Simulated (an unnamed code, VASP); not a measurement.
Te3Pb4Se in VASP and in the unnamed code

```
Te Pb Se
1.0
     6.49175    0.00000    0.00000
     0.00000    6.49175    0.00000
     0.00000    0.00000    6.49175
Te Pb Se
3 4 1
Direct
  0.50000 0.00000 0.00000
  0.00000 0.00000 0.50000
  0.00000 0.50000 0.00000
  0.00000 0.50000 0.50000
  0.50000 0.50000 0.00000
  0.00000 0.00000 0.00000
  0.50000 0.00000 0.50000
  0.50000 0.50000 0.50000
```

Alike in both runs: functional PBE; k mesh 6 × 6 × 6; occupations gaussian, width 0.01 eV; no spin polarisation.

The unnamed code relaxed the structure, and its values are those at the end. VASP's run is a single point on that final structure, the one shown.

```csv
,VASP,unnamed code
version,VASP 6.6.1,unnamed code
potentials or method,"VASP PAW PBE potentials, release 64 (Te, Pb_d, Se)","scalar-relativistic, plane waves, PAW"
plane-wave cutoff (eV),500,420
valence electrons in the cell,80,120
```

```csv
,VASP,unnamed code,unnamed code less VASP
gap on the k mesh at the Fermi level (eV),0.20,0.20,-0.003
least direct gap on the mesh (eV),0.20,0.20,-0.003
pressure (GPa),0.0,0.0,+0.03
```

The functional is the same, so the differences come from potentials, cutoffs and numerics. VASP's potentials hold 80 valence electrons a cell and the unnamed code's 120, so a difference there can come from the potentials and not from the codes.

Spin-orbit coupling is off throughout.

Run times:

- unnamed code: 64 s of wall time on 1 thread of an Arm Neoverse V1, started by `dft run input.yaml --threads 1 --pin off --max-ram 2560MiB --backend cpu --events-out ev --progress --plain --runs-dir out`.

Each run was timed once on a host shared with other jobs, which can slow it. The unnamed code's time covers its whole relaxation, of 2 steps. The unnamed code was a development build.
